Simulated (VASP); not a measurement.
Wanted: the native input for a VASP 6.6.1 run.

* Task: single point
* Functional: PBEsol
* Potentials or basis: VASP PAW PBE potentials, release 64 (Ga_d, P)
* Cutoff: 500 eV
* k mesh: 6 × 6 × 6
* Occupations: gaussian, width 0.01 eV
* Spin: no spin polarisation
* Dipole correction: no
* Further INCAR settings: ALGO = Normal; EDIFF = 1e-06; NBANDS = 16

The structure of GaP lies in POSCAR:

```
GaP
1.0
    0.0400713935      2.7185078766      2.7185078766
    2.7185078766      0.0400713935      2.7185078766
    2.7185078766      2.7185078766      0.0400713935
Ga P
1 1
Direct
    0.0010655710      0.0010655710      0.0010655710
    0.2489344290      0.2489344290      0.2489344290
```

These files were run (other wordings do the same):

INCAR

```
SYSTEM = GaP
ALGO = Normal
EDIFF = 1E-6
ENCUT = 500
GGA = PS
GGA_COMPAT = .FALSE.
ISIF = 2
ISMEAR = 0
LASPH = .TRUE.
LCHARG = .TRUE.
LELF = .TRUE.
LREAL = .FALSE.
LVHAR = .TRUE.
LWAVE = .FALSE.
NBANDS = 16
NELM = 120
PREC = Accurate
SIGMA = 0.01
```

KPOINTS

```
k-points
0
G
  6 6 6
  0 0 0
```

Potentials or basis: VASP PAW PBE potentials, release 64 (Ga_d, P).

Run with:

```sh
$ cat potpaw_PBE.64/Ga_d/POTCAR potpaw_PBE.64/P/POTCAR > POTCAR
$ mpirun -np 1 vasp_std > vasp.out
```

Results of the run:

```
Pressure               : 2.0 GPa
Band gap on the k mesh : 1.33 eV (least direct gap 1.89 eV)
```

Caveat: the PAW data sets were made with another functional, which shifts forces and pressure a little.

Run time: 23 s on 1 thread of Intel Xeon 8259CL (shared host), peak memory 0.16 GiB.
